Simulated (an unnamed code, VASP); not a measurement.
Two plane-wave programs on Al3Cu

```
Al Cu
1.0
     3.56229    0.00000    0.00000
     0.00000    3.56229    0.00000
     0.00000    0.00000    4.27332
Al Cu
3 1
Direct
  0.00000 0.50000 0.50000
  0.50000 0.00000 0.50000
  0.50000 0.50000 0.00000
  0.00000 0.00000 0.00000
```

Alike in both runs: task single point; functional LDA; k mesh 12 × 12 × 12; occupations gaussian, width 0.15 eV; no spin polarisation.

|  | VASP | unnamed code |
| --- | --- | --- |
| version | VASP 6.6.1 | unnamed code |
| potentials or method | VASP PAW LDA potentials, release 64 (Al, Cu), cutoff 520 eV | scalar-relativistic, plane waves, PAW |
| valence electrons in the cell | 20 | 28 |

|  | VASP | unnamed code | unnamed code less VASP |
| --- | --- | --- | --- |
| gap on the k mesh at the Fermi level (eV) | none | none | - |
| pressure (GPa) | 9.5 | 9.2 | -0.32 |
| traceless stress, the component that is largest in VASP (GPa) | -14.54 | -14.50 | +0.039 |

LDA's correlation is that of Perdew and Zunger in VASP and of Perdew and Wang (1992) in the unnamed code. A gap of «none» marks a metal or a gap that the smearing closes. VASP's potentials hold 20 valence electrons a cell and the unnamed code's 28, so a difference there can come from the potentials and not from the codes.

How long it took:

|  | VASP | unnamed code |
| --- | --- | --- |
| wall time | not given | 16 s |
| run on | 1 core | 2 threads |
| processor | Intel Xeon 6975P-C (Granite Rapids) | Arm Neoverse N1 |
| launch command | `mpirun -np 1 vasp_std > vasp.out` | `dft run input.yaml --threads 2 --pin off --max-ram 4096MiB --backend cpu --events-out ev --progress --plain --runs-dir out` |

Each time is that of a single run on a host shared with other jobs, which can slow it. A time includes anything else that the run computed. The unnamed code was a development build. These times show the scale of the cost.
